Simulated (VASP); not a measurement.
# Mg5O (P-6m2) in VASP: single point with PBE

Aim: the single point of Mg5O with PBE.

All numbers are computed with VASP 6.6.1; they aren't measurements. Logs are shortened: lines on timing, memory, paths and dates and some standing lists are left out, and cuts for length are marked.

## (1) The cell of the first run

The structure is hexagonal, space group P-6m2 (No. 187). Conventional cell: a = 3.112 Å, b = 3.112 Å, c = 13.058 Å, α = 90.00°, β = 90.00°, γ = 120.00°. Mg (site symmetry 3m) has 3 O at 2.23 Å and 10 Mg at 2.65 to 3.16 Å within 3.2 Å. Within 4.1 Å of Mg (site symmetry 3m) lie 12 Mg at 3.11 to 3.16 Å and 1 O at 3.92 Å. Within 4.1 Å of Mg (site symmetry -6m2) lie 12 Mg at 3.11 to 3.16 Å. Within 3.2 Å of O (site symmetry -6m2) lie 6 Mg at 2.23 Å and 6 O at 3.11 Å.

## (2) Single point, PBE

Contents of INCAR:

```
SYSTEM = Mg5O
PREC = Accurate
ENCUT = 600
EDIFF = 1E-6
ISMEAR = -5
SIGMA = 0.1
LREAL = .FALSE.
LASPH = .TRUE.
NELM = 120
ALGO = Normal
ISIF = 2
LWAVE = .FALSE.
LCHARG = .FALSE.
GGA = PE
NBANDS = 17
GGA_COMPAT = .FALSE.
```

Contents of KPOINTS:

```
regular mesh
0
G
  15 15 5
  0 0 0
```

Contents of POSCAR:

```
Mg5O
1.0
    3.1115518813      0.0000000000      0.0000000000
   -1.5557759407      2.6946829744      0.0000000000
    0.0000000000      0.0000000000     13.0581657304
Mg O
5 1
Direct
    0.6666666667      0.3333333333      0.1012856259
    0.0000000000      0.0000000000      0.3004721825
    0.6666666667      0.3333333333      0.5000000000
    0.0000000000      0.0000000000      0.6995278175
    0.6666666667      0.3333333333      0.8987143741
    0.0000000000      0.0000000000      0.0000000000
```

Potentials or basis: VASP PAW PBE potentials, release 64 (Mg, O).

Launch:

```
> cat potpaw_PBE.64/Mg/POTCAR potpaw_PBE.64/O/POTCAR > POTCAR
> mpirun -np 1 vasp_std > vasp.out
```

OUTCAR:

```text
SYSTEM = Mg5O
   PREC = Accurate
   ENCUT = 600
   EDIFF = 1E-6
   ISMEAR = -5
   LREAL = .FALSE.
   LASPH = .TRUE.
   NELM = 120
   ISIF = 2
   GGA = PE

 ion  position               nearest neighbor table
   1  0.667  0.333  0.101-   6 2.23   6 2.23   6 2.23   5 2.65   2 3.16   2 3.16   2 3.16
   2  0.000  0.000  0.300-   1 3.16   1 3.16   1 3.16   3 3.16   3 3.16   3 3.16
   3  0.667  0.333  0.500-   2 3.16   4 3.16   2 3.16   4 3.16   2 3.16   4 3.16
   4  0.000  0.000  0.700-   5 3.16   5 3.16   5 3.16   3 3.16   3 3.16   3 3.16
   5  0.667  0.333  0.899-   6 2.23   6 2.23   6 2.23   1 2.65   4 3.16   4 3.16   4 3.16
   6  0.000  0.000  0.000-   1 2.23   5 2.23   1 2.23   5 2.23   1 2.23   5 2.23

  LATTYP: Found a hexagonal cell.
 ALAT       =     3.1115518813
 C/A-ratio  =     4.1966729878

  Lattice vectors:

 A1 = (   3.1115518813,   0.0000000000,   0.0000000000)
 A2 = (  -1.5557759407,   2.6946829744,   0.0000000000)
 A3 = (   0.0000000000,   0.0000000000,  13.0581657304)

Analysis of symmetry for initial positions (statically):
=====================================================================
 Subroutine PRICEL returns:
 Original cell was already a primitive cell.

 Routine SETGRP: Setting up the symmetry group for a
 hexagonal supercell.

 Subroutine GETGRP returns: Found 12 space group operations
 (whereof 12 operations were pure point group operations)
 out of a pool of 24 trial point group operations.

The static configuration has the point symmetry D_3h.

Analysis of symmetry for dynamics (positions and initial velocities):
=====================================================================
 Subroutine PRICEL returns:
 Original cell was already a primitive cell.

 Routine SETGRP: Setting up the symmetry group for a
 hexagonal supercell.

 Subroutine GETGRP returns: Found 12 space group operations
 (whereof 12 operations were pure point group operations)
 out of a pool of 24 trial point group operations.

The dynamic configuration has the point symmetry D_3h.

 Subroutine INISYM returns: Found 12 space group operations
 (whereof 12 operations are pure point group operations),
 and found     1 'primitive' translations

----------------------------------------------------------------------------------------

                                     Primitive cell

  volume of cell :     109.4881

  direct lattice vectors                    reciprocal lattice vectors
     3.111551881  0.000000000  0.000000000     0.321383039  0.185550584  0.000000000
    -1.555775941  2.694682974  0.000000000     0.000000000  0.371101168  0.000000000
     0.000000000  0.000000000 13.058165730     0.000000000  0.000000000  0.076580434

  length of vectors
     3.111551881  3.111551881 13.058165730     0.371101168  0.371101168  0.076580434

  position of ions in fractional coordinates (direct lattice)
     0.666666667  0.333333333  0.101285626
     0.000000000  0.000000000  0.300472183
     0.666666667  0.333333333  0.500000000
     0.000000000  0.000000000  0.699527817
     0.666666667  0.333333333  0.898714374
     0.000000000  0.000000000  0.000000000

  ion indices of the primitive-cell ions
   primitive index   ion index
                 1           1
                 2           2
                 3           3
                 4           4
                 5           5
                 6           6

----------------------------------------------------------------------------------------

 KPOINTS: regular mesh

Automatic generation of k-mesh.
 Grid dimensions read from file:
 generate k-points for:   15   15    5

 Generating k-lattice:

  Cartesian coordinates                     Fractional coordinates (reciprocal lattice)
     0.021425536  0.012370039  0.000000000     0.066666667  0.000000000  0.000000000
     0.000000000  0.024740078  0.000000000     0.000000000  0.066666667  0.000000000
     0.000000000  0.000000000  0.015316087     0.000000000  0.000000000  0.200000000

  Length of vectors
     0.024740078  0.024740078  0.015316087

  Shift w.r.t. Gamma in fractional coordinates (k-lattice)
     0.000000000  0.000000000  0.000000000

 TETIRR: Found   1034 inequivalent tetrahedra from     6750

 Subroutine IBZKPT returns following result:
 ===========================================

 Found     81 irreducible k-points:

 Following reciprocal coordinates:
            Coordinates               Weight
  0.000000  0.000000  0.000000      1.000000
  0.066667  0.000000  0.000000      6.000000
  0.133333  0.000000  0.000000      6.000000
  0.200000  0.000000  0.000000      6.000000
  0.266667  0.000000  0.000000      6.000000
  0.333333  0.000000  0.000000      6.000000
[... 16 lines left out ...]
  0.333333  0.200000  0.000000     12.000000
  0.400000  0.200000  0.000000      6.000000
 [... further k-points ...]
   k-points           NKPTS =     81   k-points in BZ     NKDIM =     81   number of bands    NBANDS=     17
   number of dos      NEDOS =    301   number of ions     NIONS =      6
   total plane-waves  NPLWV =  84672
   dimension x,y,z NGX =    28 NGY =   28 NGZ =  108
   dimension x,y,z NGXF=    56 NGYF=   56 NGZF=  216
   ions per type =               5   1
   NGX,Y,Z   is equivalent  to a cutoff of  14.96, 14.96, 13.75 a.u.
   NGXF,Y,Z  is equivalent  to a cutoff of  29.92, 29.92, 27.50 a.u.
 SYSTEM =  Mg5O
   PREC   = accura    normal or accurate (medium, high low for compatibility)
   ISTART =      0    job   : 0-new  1-cont  2-samecut
   ICHARG =      2    charge: 1-file 2-atom 10-const
   ISPIN  =      1    spin polarized calculation?
   LNONCOLLINEAR =      F non collinear calculations
   LSORBIT =      F    spin-orbit coupling
   LASPH  =      T    aspherical Exc in radial PAW
   ENCUT  =  600.0 eV  44.10 Ry    6.64 a.u.   6.21  6.21 26.08*2*pi/ulx,y,z
   NELM   =    120;   NELMIN=  2; NELMDL= -5     # of ELM steps
   EDIFF  = 0.1E-05   stopping-criterion for ELM
   LREAL  =      F    real-space projection
[... 7 lines left out ...]
   TEBEG  =    0.0;   TEEND  =   0.0 temperature during run
   PSTRESS=    0.0 pullay stress
   NELECT =      16.0000    total number of electrons
   NUPDOWN=      -1.0000    fix difference up-down
   EMIN   =  10.00;   EMAX   =-10.00  energy-range for DOS
   EFERMI =   0.00;   METHOD = LEGACY
   ISMEAR =    -5;   SIGMA  =   0.10  broadening in eV -4-tet -1-fermi 0-gaus
   EFERMI_NEDOS =   21; number of points for ismear=-14 and -15
   IALGO  =     38    algorithm
   IMIX   =      4    mixing-type and parameters
     AMIX     =   0.40;   BMIX     =  1.00
     AMIX_MAG =   1.60;   BMIX_MAG =  1.00
  volume/ion in A,a.u.               =      18.25       123.14
  Fermi-wavevector in a.u.,A,eV,Ry     =   0.862302  1.629514 10.116803  0.743564
  Thomas-Fermi vector in A             =   1.980083
   LORBIT       =      0    0 simple, 1 ext, 2 COOP (PROOUT), +10 PAW based schemes
   GGA     = PE    functional components
   LHFCALC =     F    Hartree Fock is set to
   AEXX    =    0.0000 exact exchange contribution
   IVDW    =     0    specifies the selected vdW correction
   LEPSILON=     F    determine dielectric tensor
   LRPA    =     F    only Hartree local field effects (RPA)
 non-spin polarized calculation
 Fermi weights with tetrahedron method with Bloechl corrections
  energy-cutoff  :      600.00
  volume of cell :      109.49
 maximum number of plane-waves:      3694
 NGX is ok and might be reduce to    28

 number of electron      16.0000000 magnetization

 Free energy of the ion-electron system (eV)
  ---------------------------------------------------
  ext. energy  EPLUGINS =         0.00000000
  ---------------------------------------------------
  free energy    TOTEN  =       -16.73522527 eV

  energy without entropy =      -16.73522527  energy(sigma->0) =      -16.73522527

 E-fermi :   3.4743     XC(G=0):  -8.9871

 val. band max:        3.5017696358   @ k =   0.4000   0.0000   0.0000
 cond. band min:       3.4162778672   @ k =   0.4000   0.1333   0.2000
 fundamental gap:     -0.0854917686
 Fermi energy:         3.4743422250

 k-point     1 :       0.0000    0.0000    0.0000
  band No.  band energies     occupation
      1     -16.0897      2.00000
      2      -3.7587      2.00000
      3      -3.4442      2.00000
      4      -1.9337      2.00000
      5      -1.5744      2.00000
      6      -0.1430      2.00000
[... 9 lines left out ...]
     16      14.7950      0.00000
     17      15.4307      0.00000

 k-point     2 :       0.0667    0.0000    0.0000
  band No.  band energies     occupation
      1     -16.0652      2.00000
      2      -3.6879      2.00000
      3      -3.3539      2.00000
      4      -1.8605      2.00000
      5      -1.5193      2.00000
      6      -0.3142      2.00000
[... 9 lines left out ...]
     16      14.1489      0.00000
     17      14.2228      0.00000

 k-point     3 :       0.1333    0.0000    0.0000
  band No.  band energies     occupation
      1     -15.9948      2.00000
      2      -3.4814      2.00000
      3      -3.0854      2.00000
      4      -1.6416      2.00000
      5      -1.4521      2.00000
      6      -0.6085      2.00000
[... 9 lines left out ...]
     16      12.5387      0.00000
     17      13.3729      0.00000

 k-point     4 :       0.2000    0.0000    0.0000
  band No.  band energies     occupation
      1     -15.8885      2.00000
      2      -3.1590      2.00000
      3      -2.6550      2.00000
      4      -1.7206      2.00000
      5      -1.2789      2.00000
      6      -0.4847      2.00000
[... 9 lines left out ...]
     16      11.3921      0.00000
     17      12.5010      0.00000
[... 343 lines left out ...]
      1     -15.5117      2.00000
      2      -2.8620      2.00000
      3      -1.9585      2.00000
      4      -1.3315      2.00000
      5      -0.0722      2.00000
      6       0.8048      2.00000
[... 9 lines left out ...]
     16       8.1151      0.00000
     17       8.9557      0.00000

 k-point    23 :       0.3333    0.2000    0.0000
  band No.  band energies     occupation
      1     -15.4456      2.00000
      2      -2.9807      2.00000
      3      -1.7490      2.00000
      4      -1.5413      2.00000
      5       0.9746      2.00000
      6       1.7260      2.00000
[... 9 lines left out ...]
     16       7.8849      0.00000
     17       8.5872      0.00000

 k-point    24 :       0.4000    0.2000    0.0000
  band No.  band energies     occupation
      1     -15.4219      2.00000
      2      -3.0200      2.00000
      3      -1.6749      2.00000
      4      -1.6175      2.00000
      5       2.1213      2.00000
      6       2.2229      2.00000
[... 9 lines left out ...]
     16       7.8077      0.00000
     17       8.6163      0.00000

 [... further k-points ...]

------------------------ aborting loop because EDIFF is reached ----------------------------------------

  FORCE on cell =-STRESS in cart. coord.  units (eV):
  Direction    XX          YY          ZZ          XY          YZ          ZX
  --------------------------------------------------------------------------------------
  -------------------------------------------------------------------------------------
  Total       -0.2372346     -0.2372346     -0.1930689      0.0000000      0.0000000      0.0000000
  in kB       -3.4715360     -3.4715360     -2.8252448      0.0000000      0.0000000      0.0000000
  external PRESSURE =      -3.2561056 kB  Pullay stress =       0.0000000 kB

 VOLUME and BASIS-vectors are now :
 -----------------------------------------------------------------------------
  energy-cutoff  :      600.00
  volume of cell :      109.49
      direct lattice vectors                 reciprocal lattice vectors
     3.111551881  0.000000000  0.000000000     0.321383039  0.185550584  0.000000000
    -1.555775941  2.694682974  0.000000000     0.000000000  0.371101168  0.000000000
     0.000000000  0.000000000 13.058165730     0.000000000  0.000000000  0.076580434

 POSITION                                       TOTAL-FORCE (eV/Angst)
 -----------------------------------------------------------------------------------
      1.55578      0.89823      1.32260        -0.000000      0.000000     -0.015455
      0.00000      0.00000      3.92362        -0.000000      0.000000     -0.006557
      1.55578      0.89823      6.52908        -0.000000     -0.000000      0.000000
      0.00000      0.00000      9.13455        -0.000000      0.000000      0.006557
      1.55578      0.89823     11.73556        -0.000000     -0.000000      0.015455
      0.00000      0.00000      0.00000         0.000000     -0.000000      0.000000
 -----------------------------------------------------------------------------------
    total drift:                                0.000000     -0.000000      0.000000

  FREE ENERGIE OF THE ION-ELECTRON SYSTEM (eV)
  ---------------------------------------------------
  free  energy   TOTEN  =       -16.7352252708 eV

  energy  without entropy=      -16.7352252708  energy(sigma->0) =      -16.73522527
```

Wall time 3.3 min (1 thread of Intel Xeon Platinum 8259CL at 2.50GHz (Skylake/Cascade Lake), shared host); peak memory 0.38 GiB.

Results:

| Quantity | Value |
| --- | --- |
| Free energy | -16.7352 eV |
| Pressure | -0.3 GPa |
| Largest force | 0.015 eV/Å |
| Band gap on the k mesh | zero (bands 8 and 9 overlap by 2.14 eV) |

Forces in eV/Å, atoms in the order of the input:
```
Mg   0.000  0.000 -0.015
Mg   0.000  0.000 -0.007
Mg   0.000  0.000  0.000
Mg   0.000  0.000  0.007
Mg   0.000  0.000  0.015
O    0.000  0.000  0.000
```

Caveat: tetrahedron occupations give inexact forces and stress in metals.
